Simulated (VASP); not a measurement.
# Si20H8Cl3 in VASP: further runs

Si20H8Cl3 is run at these levels: LDA; tasks: single point.

Everything below comes from runs of VASP 6.6.1. Logs are shortened: lines on timing, memory, paths and dates and some standing lists are left out, and cuts for length are marked.

### 1 The cell of the first run

The cell holds a slab with vacuum, 31 atoms: a = 7.679 Å, b = 7.679 Å, c = 19.220 Å, α = 90.00°, β = 90.00°, γ = 90.00°.

### 2 Single point, LDA

The input, INCAR:

```
SYSTEM = Si20H8Cl3
PREC = Accurate ; ENCUT = 400
EDIFF = 1E-6 ; ISMEAR = -1
SIGMA = 0.05 ; LREAL = Auto
LASPH = .TRUE. ; NELM = 120
ALGO = Normal ; ISIF = 2
LWAVE = .FALSE. ; LCHARG = .FALSE.
NBANDS = 76 ; GGA_COMPAT = .FALSE.
NELMDL = -8
```

The input, KPOINTS:

```
Automatic mesh
0
G
  1 1 1
  0 0 0
```

The input, POSCAR:

```
Si20H8Cl3
1.0
    7.6791800000      0.0000000000      0.0000000000
    0.0000000000      7.6791800000      0.0000000000
    0.0000000000      0.0000000000     19.2197350000
H Si Cl
8 20 3
Direct
    0.4093926695      0.0000000000      0.0520298537
    0.0906086327      0.0000000000      0.0520298537
    0.9093939718      0.0000000000      0.0520298537
    0.5906099349      0.0000000000      0.0520298537
    0.4093926695      0.5000013022      0.0520298537
    0.0906086327      0.5000013022      0.0520298537
    0.9093939718      0.5000013022      0.0520298537
    0.5906099349      0.5000013022      0.0520298537
    0.2500006511      0.0000000000      0.0970616921
    0.7500019533      0.0000000000      0.0970616921
    0.2500006511      0.5000013022      0.0970616921
    0.7500019533      0.5000013022      0.0970616921
    0.2702111423      0.2422654502      0.1678014811
    0.7634799549      0.2605746968      0.1665267497
    0.2398823833      0.7650295995      0.1703717559
    0.7524240869      0.7486085754      0.1688004543
    0.0133477793      0.2500006511      0.2215743349
    0.5188314377      0.2588557632      0.2278179174
   -0.0076831120      0.7555754651      0.2443061780
    0.4839318781      0.7529840426      0.2306483414
   -0.0493021390      0.0216038692      0.2949156167
    0.4841662782      0.0086728010      0.2878863834
    0.0133998682      0.4820436557      0.3026680649
    0.4869790785      0.5057180584      0.2988698856
    0.2244119815      0.1279433481      0.3147806148
    0.7120551934      0.1086183681      0.3593806054
    0.2597282522      0.4229878711      0.3613057100
    0.7386075076      0.4233524934      0.3562848291
    0.7170166606     -0.0236744027      0.4530499510
    0.2448568727      0.4683182319      0.4662239100
    0.7644175550      0.5117473480      0.4552664228
```

Potentials or basis: VASP PAW LDA potentials, release 64 (H, Si, Cl).

Command:

```
> cat potpaw_LDA.64/H/POTCAR potpaw_LDA.64/Si/POTCAR potpaw_LDA.64/Cl/POTCAR > POTCAR
> mpirun -np 1 vasp_gam > vasp.out
```

OUTCAR:

```text
SYSTEM = Si20H8Cl3
   PREC = Accurate
   ENCUT = 400
   EDIFF = 1E-6
   ISMEAR = -1
   LREAL = Auto
   LASPH = .TRUE.
   NELM = 120
   ISIF = 2
   NELMDL = -8

 ion  position               nearest neighbor table
   1  0.409  0.000  0.052-   9 1.50
   2  0.091  0.000  0.052-   9 1.50
   3  0.909  0.000  0.052-  10 1.50
   4  0.591  0.000  0.052-  10 1.50
   5  0.409  0.500  0.052-  11 1.50
   6  0.091  0.500  0.052-  11 1.50
   7  0.909  0.500  0.052-  12 1.50
   8  0.591  0.500  0.052-  12 1.50
   9  0.250  0.000  0.097-   1 1.50   2 1.50  15 2.29  13 2.31
  10  0.750  0.000  0.097-   4 1.50   3 1.50  16 2.37  14 2.41
  11  0.250  0.500  0.097-   5 1.50   6 1.50  13 2.41  15 2.48
  12  0.750  0.500  0.097-   8 1.50   7 1.50  14 2.27  16 2.36
  13  0.270  0.242  0.168-  17 2.23  18 2.23   9 2.31  11 2.41  25 2.98
  14  0.763  0.261  0.167-  17 2.19  18 2.22  12 2.27  10 2.41
  15  0.240  0.765  0.170-  20 2.21   9 2.29  19 2.37  11 2.48
  16  0.752  0.749  0.169-  19 2.35  12 2.36  10 2.37  20 2.38
  17  0.013  0.250  0.222-  14 2.19  13 2.23  21 2.30  23 2.37  25 2.59
  18  0.519  0.259  0.228-  14 2.22  13 2.23  22 2.26  24 2.35  25 2.99
  19  0.992  0.756  0.244-  21 2.29  16 2.35  15 2.37  23 2.39
  20  0.484  0.753  0.231-  15 2.21  22 2.25  24 2.31  16 2.38
  21  0.951  0.022  0.295-  19 2.29  25 2.29  17 2.30  26 2.31
  22  0.484  0.009  0.288-  20 2.25  25 2.25  18 2.26  26 2.35
  23  0.013  0.482  0.303-  27 2.25  17 2.37  19 2.39  28 2.39
  24  0.487  0.506  0.299-  27 2.21  20 2.31  28 2.31  18 2.35
  25  0.224  0.128  0.315-  22 2.25  21 2.29  27 2.45  17 2.59  13 2.98  18 2.99
  26  0.712  0.109  0.359-  29 2.07  21 2.31  22 2.35  28 2.43
  27  0.260  0.423  0.361-  30 2.05  24 2.21  23 2.25  25 2.45
  28  0.739  0.423  0.356-  31 2.03  24 2.31  23 2.39  26 2.43
  29  0.717  0.976  0.453-  26 2.07
  30  0.245  0.468  0.466-  27 2.05
  31  0.764  0.512  0.455-  28 2.03

  LATTYP: Found a simple tetragonal cell.
 ALAT       =     7.6791800000
 C/A-ratio  =     2.5028368914

  Lattice vectors:

 A1 = (   7.6791800000,   0.0000000000,   0.0000000000)
 A2 = (   0.0000000000,   7.6791800000,   0.0000000000)
 A3 = (   0.0000000000,   0.0000000000,  19.2197350000)

Analysis of symmetry for initial positions (statically):
=====================================================================
 Subroutine PRICEL returns:
 Original cell was already a primitive cell.

 Routine SETGRP: Setting up the symmetry group for a
 simple tetragonal supercell.

 Subroutine GETGRP returns: Found  1 space group operations
 (whereof  1 operations were pure point group operations)
 out of a pool of 16 trial point group operations.

The static configuration has the point symmetry C_1 .

Analysis of symmetry for dynamics (positions and initial velocities):
=====================================================================
 Subroutine PRICEL returns:
 Original cell was already a primitive cell.

 Routine SETGRP: Setting up the symmetry group for a
 simple tetragonal supercell.

 Subroutine GETGRP returns: Found  1 space group operations
 (whereof  1 operations were pure point group operations)
 out of a pool of 16 trial point group operations.

The dynamic configuration has the point symmetry C_1 .

 Subroutine INISYM returns: Found  1 space group operations
 (whereof  1 operations are pure point group operations),
 and found     1 'primitive' translations

----------------------------------------------------------------------------------------

                                     Primitive cell

  volume of cell :    1133.3840

  direct lattice vectors                    reciprocal lattice vectors
     7.679180000  0.000000000  0.000000000     0.130222237  0.000000000  0.000000000
     0.000000000  7.679180000  0.000000000     0.000000000  0.130222237  0.000000000
     0.000000000  0.000000000 19.219735000     0.000000000  0.000000000  0.052029854

  length of vectors
     7.679180000  7.679180000 19.219735000     0.130222237  0.130222237  0.052029854

[... 49 lines left out ...]
   TEBEG  =    0.0;   TEEND  =   0.0 temperature during run
   PSTRESS=    0.0 pullay stress
   NELECT =     109.0000    total number of electrons
   NUPDOWN=      -1.0000    fix difference up-down
   EMIN   =  10.00;   EMAX   =-10.00  energy-range for DOS
   EFERMI =   0.00;   METHOD = LEGACY
   ISMEAR =    -1;   SIGMA  =   0.05  broadening in eV -4-tet -1-fermi 0-gaus
   EFERMI_NEDOS =   21; number of points for ismear=-14 and -15
   IALGO  =     38    algorithm
   IMIX   =      4    mixing-type and parameters
     AMIX     =   0.40;   BMIX     =  1.00
     AMIX_MAG =   1.60;   BMIX_MAG =  1.00
  volume/ion in A,a.u.               =      36.56       246.72
  Fermi-wavevector in a.u.,A,eV,Ry     =   0.750052  1.417393  7.654336  0.562578
  Thomas-Fermi vector in A             =   1.846714
   LORBIT       =      0    0 simple, 1 ext, 2 COOP (PROOUT), +10 PAW based schemes
   GGA     = CA    functional components
   LHFCALC =     F    Hartree Fock is set to
   AEXX    =    0.0000 exact exchange contribution
   IVDW    =     0    specifies the selected vdW correction
   LEPSILON=     F    determine dielectric tensor
   LRPA    =     F    only Hartree local field effects (RPA)
 non-spin polarized calculation
  energy-cutoff  :      400.00
  volume of cell :     1133.38
 maximum number of plane-waves:     10260
 NGX is ok and might be reduce to    50
   NGX = 25   NGY = 25   NGZ = 63

 number of electron     108.9999980 magnetization

 Free energy of the ion-electron system (eV)
  ---------------------------------------------------
  ext. energy  EPLUGINS =         0.00000000
  ---------------------------------------------------
  free energy    TOTEN  =      -144.98351321 eV

  energy without entropy =     -144.91419054  energy(sigma->0) =     -144.94885187

 E-fermi :  -0.6110     XC(G=0):  -4.8493

 val. band max:       -1.3747591227   @ k =   0.0000   0.0000   0.0000
 cond. band min:      -0.6110083041   @ k =   0.0000   0.0000   0.0000
 fundamental gap:      0.7637508186
 Fermi energy:        -0.6110093932

 k-point     1 :       0.0000    0.0000    0.0000
  band No.  band energies     occupation
      1     -16.7332      2.00000
      2     -16.5877      2.00000
      3     -16.4354      2.00000
      4     -12.8278      2.00000
      5     -11.2008      2.00000
      6     -10.9830      2.00000
[... 58 lines left out ...]
     65       1.6767      0.00000
     66       1.8812      0.00000
 [bands above 66 left out]

------------------------ aborting loop because EDIFF is reached ----------------------------------------

  FORCE on cell =-STRESS in cart. coord.  units (eV):
  Direction    XX          YY          ZZ          XY          YZ          ZX
  --------------------------------------------------------------------------------------
  -------------------------------------------------------------------------------------
  Total       41.6058971      6.3273828     -1.2341878     -0.9717645     -3.2323915      2.3202226
  in kB       58.8150381      8.9445315     -1.7446758     -1.3737083     -4.5693818      3.2799192
  external PRESSURE =      22.0049646 kB  Pullay stress =       0.0000000 kB

 VOLUME and BASIS-vectors are now :
 -----------------------------------------------------------------------------
  energy-cutoff  :      400.00
  volume of cell :     1133.38
      direct lattice vectors                 reciprocal lattice vectors
     7.679180000  0.000000000  0.000000000     0.130222237  0.000000000  0.000000000
     0.000000000  7.679180000  0.000000000     0.000000000  0.130222237  0.000000000
     0.000000000  0.000000000 19.219735000     0.000000000  0.000000000  0.052029854

 POSITION                                       TOTAL-FORCE (eV/Angst)
 -----------------------------------------------------------------------------------
      3.14380      0.00000      1.00000        -0.724752     -0.167320      0.035459
      0.69580      0.00000      1.00000         0.719779      0.120122      0.116078
      6.98340      0.00000      1.00000        -0.769580     -0.030834      0.093059
      4.53540      0.00000      1.00000         0.711881      0.006086      0.160134
      3.14380      3.83960      1.00000        -0.629123      0.163747      0.103332
      0.69580      3.83960      1.00000         0.694973     -0.064786      0.070704
[... 23 lines left out ...]
      1.88030      3.59630      8.96070         0.171796     -0.134888     -0.094318
      5.87010      3.92980      8.75010        -0.069908      0.236151      0.449921
 -----------------------------------------------------------------------------------
    total drift:                               -0.000363      0.003605     -0.000757

  FREE ENERGIE OF THE ION-ELECTRON SYSTEM (eV)
  ---------------------------------------------------
  free  energy   TOTEN  =      -144.9835132121 eV

  energy  without entropy=     -144.9141905352  energy(sigma->0) =     -144.94885187
```

Wall time 2.4 min (1 thread of Intel Xeon (Emerald Rapids), shared host); peak memory 0.47 GiB.

Results:

```yaml
Free_energy: -144.9835 eV
Largest_force: 1.796 eV/Å
Band_gap_on_the_k_mesh: zero (an odd number of electrons rules out a gap without spin polarisation)
```

Forces on the atoms (eV/Å):
```
H   -0.725 -0.167  0.035
H    0.720  0.120  0.116
H   -0.770 -0.031  0.093
H    0.712  0.006  0.160
H   -0.629  0.164  0.103
H    0.695 -0.065  0.071
H   -0.724  0.061 -0.001
H    0.648 -0.052  0.061
Si   0.102  0.242  0.043
Si   0.146  0.288  0.586
Si  -0.256  0.193  0.966
Si   0.183  0.633  0.022
Si  -0.163  0.683 -1.283
Si  -0.336 -0.908 -1.410
Si  -1.120 -1.147 -0.808
Si  -0.559 -0.110 -0.315
Si   0.424  0.704  0.691
Si  -0.215  0.511  0.188
Si   0.092 -0.572 -0.521
Si   1.598 -0.252  0.192
Si   0.494 -0.312  0.562
Si   0.288  0.207  1.104
Si  -1.506  0.603 -0.448
Si   1.199 -0.002 -0.175
Si  -0.023  0.481  0.306
Si  -0.289 -0.233 -0.230
Si  -0.848 -1.075  0.070
Si   0.683 -0.345 -0.512
Cl   0.076  0.274 -0.021
Cl   0.172 -0.135 -0.094
Cl  -0.070  0.236  0.450
```

Caveat: the k points lie up to 0.82 Å⁻¹ apart, too coarse for converged energies and pressures of a metal; the atoms stand as in a frame of molecular dynamics; there is no dipole correction, which matters where the two faces differ; an odd number of electrons without spin polarisation forces a metal; a magnetic or distorted state may lie lower.

### 3 Single point, LDA

The input, INCAR:

```
SYSTEM = Si20H8Cl3
PREC = Accurate
ENCUT = 400
EDIFF = 1E-6
ISMEAR = -1
SIGMA = 0.05
LREAL = Auto
LASPH = .True.
NELM = 120
ALGO = Normal
ISIF = 2
LWAVE = .False.
LCHARG = .True.
LELF = .True.
LVHAR = .True.
NBANDS = 76
GGA_COMPAT = .False.
NELMDL = -8
```

The input, KPOINTS:

```
regular mesh
0
Gamma
  1 1 1
  0 0 0
```

The input, POSCAR:

```
Si20H8Cl3
1.0
    7.6791800000      0.0000000000      0.0000000000
    0.0000000000      7.6791800000      0.0000000000
    0.0000000000      0.0000000000     19.2197350000
H Si Cl
8 20 3
Direct
    0.4093926695      0.0000000000      0.0520298537
    0.0906086327      0.0000000000      0.0520298537
    0.9093939718      0.0000000000      0.0520298537
    0.5906099349      0.0000000000      0.0520298537
    0.4093926695      0.5000013022      0.0520298537
    0.0906086327      0.5000013022      0.0520298537
    0.9093939718      0.5000013022      0.0520298537
    0.5906099349      0.5000013022      0.0520298537
    0.2500006511      0.0000000000      0.0970616921
    0.7500019533      0.0000000000      0.0970616921
    0.2500006511      0.5000013022      0.0970616921
    0.7500019533      0.5000013022      0.0970616921
    0.2758106985      0.2489979399      0.1637587615
    0.7454702195      0.2445573616      0.1568648059
    0.2616815858      0.7597295545      0.1682281259
    0.7312369289      0.7412900857      0.1674372722
    0.0159912907      0.2393224277      0.2214494633
    0.5120208147      0.2314830490      0.2286243801
   -0.0100010678      0.7478272420      0.2228750813
    0.5130495704      0.7575548431      0.2445351094
    0.0015756891      0.0013933779      0.2909717538
    0.4947924127      0.0062897341      0.3034277007
   -0.0092978677      0.4869790785      0.2845200519
    0.4952481906      0.4913024568      0.2928604375
    0.2356241161      0.1397414828      0.3179440299
    0.7606931990      0.0938641886      0.3466176823
    0.2301417599      0.4297984941      0.3528300468
    0.7444414638      0.4053167135      0.3492920168
    0.7953323141      0.0537948062      0.4530395450
    0.2599626523      0.4984907243      0.4541998108
    0.7737805339      0.5346273951      0.4471133447
```

Potentials or basis: VASP PAW LDA potentials, release 64 (H, Si, Cl).

Command:

```
> cat potpaw_LDA.64/H/POTCAR potpaw_LDA.64/Si/POTCAR potpaw_LDA.64/Cl/POTCAR > POTCAR
> mpirun -np 1 vasp_gam > vasp.out
```

It took 2.5 min on 1 thread of Intel Xeon (Emerald Rapids), shared host; peak memory 0.5 GiB.

The run converged. Its results:

```
Free energy            : -144.7615 eV
Largest force          : 1.811 eV/Å
Band gap on the k mesh : zero (an odd number of electrons rules out a gap without spin polarisation)
```

Forces in eV/Å, atoms in the order of the input:
```
H   -0.582 -0.044 -0.111
H    0.666 -0.031  0.091
H   -0.717 -0.181  0.053
H    0.536 -0.016 -0.053
H   -0.629  0.052 -0.077
H    0.733 -0.054  0.179
H   -0.771  0.226  0.126
H    0.581 -0.007 -0.050
Si   0.256  0.221 -0.072
Si  -0.260 -1.278 -0.513
Si   0.500  0.595  0.506
Si  -0.315 -0.341 -0.331
Si  -0.815 -0.111 -0.684
Si   1.195  0.623  0.934
Si  -0.174 -0.813 -0.179
Si   0.949  1.088 -0.881
Si  -0.536  0.500 -1.013
Si   0.540  1.230 -0.440
Si   0.898  0.039  0.855
Si  -1.425 -0.554 -0.946
Si  -1.075 -1.450 -0.148
Si   0.371  0.112  0.971
Si  -0.509  0.497  0.706
Si  -0.632 -0.844  0.879
Si   0.911  0.024  0.391
Si  -0.641  0.630  1.082
Si   0.809  0.120 -0.811
Si   0.307  0.732  0.296
Cl  -0.003 -0.202 -0.136
Cl  -0.104 -0.100  0.210
Cl  -0.064 -0.661 -0.835
```

Levels at points of the mesh, in eV from the Fermi level:
| k point | band 50 | band 51 | band 52 | band 53 | band 54 | band 55 | band 56 | band 57 | band 58 | band 59 |
| --- | --- | --- | --- | --- | --- | --- | --- | --- | --- | --- |
| (0.00, 0.00, 0.00) | -1.20 | -0.95 | -0.83 | -0.72 | -0.54 | 0.00 | 0.58 | 1.18 | 1.36 | 1.65 |

Caveat: the k points lie up to 0.82 Å⁻¹ apart, too coarse for converged energies and pressures of a metal; the atoms stand as in a frame of molecular dynamics; there is no dipole correction, which matters where the two faces differ; an odd number of electrons without spin polarisation forces a metal; a magnetic or distorted state may lie lower.

### 4 Single point, LDA

The input, INCAR:

```
PREC = Accurate ; ENCUT = 400
EDIFF = 1E-6 ; ISMEAR = -1
SIGMA = 0.05 ; LREAL = Auto
LASPH = True ; NELM = 120
ALGO = Normal ; ISIF = 2
LWAVE = False ; LCHARG = False
NBANDS = 76 ; GGA_COMPAT = False
NELMDL = -8
```

The input, KPOINTS:

```
regular mesh
0
Gamma
  1 1 1
```

The input, POSCAR:

```
Si20H8Cl3
1.0
    7.6791800000      0.0000000000      0.0000000000
    0.0000000000      7.6791800000      0.0000000000
    0.0000000000      0.0000000000     19.2197350000
H Si Cl
8 20 3
Direct
    0.4093926695      0.0000000000      0.0520298537
    0.0906086327      0.0000000000      0.0520298537
    0.9093939718      0.0000000000      0.0520298537
    0.5906099349      0.0000000000      0.0520298537
    0.4093926695      0.5000013022      0.0520298537
    0.0906086327      0.5000013022      0.0520298537
    0.9093939718      0.5000013022      0.0520298537
    0.5906099349      0.5000013022      0.0520298537
    0.2500006511      0.0000000000      0.0970616921
    0.7500019533      0.0000000000      0.0970616921
    0.2500006511      0.5000013022      0.0970616921
    0.7500019533      0.5000013022      0.0970616921
    0.2704194979      0.2511205624      0.1648149675
    0.7625032881      0.2514200735      0.1627545853
    0.2490500288      0.7530100870      0.1735091561
    0.7395841744      0.7506530645      0.1665111408
    0.0103656901      0.2616294969      0.2237960097
    0.5326610393      0.2637521194      0.2298054578
   -0.0091155566      0.7604718212      0.2335932311
    0.5009128579      0.7632976438      0.2387337807
   -0.0473227610      0.0119544014      0.2990415841
    0.4895705010      0.0233879138      0.2984432408
    0.0007032001      0.5078406809      0.3013569126
    0.5008217023      0.4982172576      0.3043798471
    0.2187733586      0.1120953018      0.3116067937
    0.7235798614      0.1017035673      0.3652859938
    0.2504303845      0.3955630679      0.3552806529
    0.7499889311      0.4330670723      0.3646044027
    0.7696264445     -0.0090374233      0.4612030291
    0.2188124253      0.3451670621      0.4599959365
    0.7611229324      0.5514000193      0.4593299543
```

Command:

```
> cat potpaw_LDA.64/H/POTCAR potpaw_LDA.64/Si/POTCAR potpaw_LDA.64/Cl/POTCAR > POTCAR
> mpirun -np 1 vasp_gam > vasp.out
```

Wall time 2.4 min (1 thread of Intel Xeon 8481C, shared host); peak memory 0.47 GiB.

It converged, with:

- Free energy: -145.4870 eV
- Largest force: 1.620 eV/Å
- Band gap on the k mesh: zero (an odd number of electrons rules out a gap without spin polarisation)

Forces on the atoms (eV/Å):
```
H   -0.752 -0.122  0.024
H    0.739  0.060  0.140
H   -0.762 -0.107  0.102
H    0.706  0.060  0.086
H   -0.621  0.185  0.040
H    0.691  0.003  0.148
H   -0.767  0.157  0.038
H    0.643 -0.075  0.004
Si   0.204 -0.157  0.594
Si  -0.115 -0.118 -0.009
Si   0.049  0.369  0.744
Si  -0.073  0.294 -0.074
Si   0.306 -0.204 -0.026
Si   0.634 -0.182 -0.920
Si  -0.014  0.159 -1.066
Si   0.529 -0.242 -0.363
Si   0.253  0.313  0.741
Si  -1.619  0.053  0.006
Si  -0.265 -0.198  0.516
Si  -0.319 -0.704  0.441
Si   0.397  0.044 -0.551
Si   0.246 -0.642  0.026
Si  -0.224 -0.576 -0.152
Si   0.292  0.674 -0.082
Si   0.116  0.482 -0.110
Si   0.226  0.939  0.406
Si  -0.730 -0.063 -0.530
Si   0.212 -0.717 -0.496
Cl  -0.162  0.082 -0.065
Cl   0.181  0.239  0.083
Cl  -0.003 -0.006  0.305
```

Levels at points of the mesh, in eV from the Fermi level:
| k point | band 53 | band 54 | band 55 | band 56 | band 57 | band 58 |
| --- | --- | --- | --- | --- | --- | --- |
| (0.00, 0.00, 0.00) | -0.93 | -0.85 | 0.00 | 0.77 | 1.01 | 1.12 |

Caveat: the k points lie up to 0.82 Å⁻¹ apart, too coarse for converged energies and pressures of a metal; there is no dipole correction, which matters where the two faces differ; an odd number of electrons without spin polarisation forces a metal; a magnetic or distorted state may lie lower.

### 5 The runs side by side

```tsv
cell	gap on the mesh (eV)	largest force (eV/Å)
as given, atomic positions A	none	1.80
as given, atomic positions B	none	1.81
as given, atomic positions C	none	1.62
```

Alike in all rows: task single point; level LDA; potentials or basis VASP PAW LDA potentials, release 64 (H, Si, Cl); no spin polarisation; k mesh 1 × 1 × 1; cutoff (eV) 400; smearing fermi-dirac 0.05 eV.

Caveats: all runs use coarse meshes; there is no dipole correction, which matters where the two faces differ; an odd number of electrons without spin polarisation forces a metal; a magnetic or distorted state may lie lower; the atoms stand as in a frame of molecular dynamics (at least some runs).

Total energies depend on the potentials used, so only differences within one code and one set of settings carry meaning.

The gap in the log of VASP goes by the Fermi energy; the results here count the filled bands.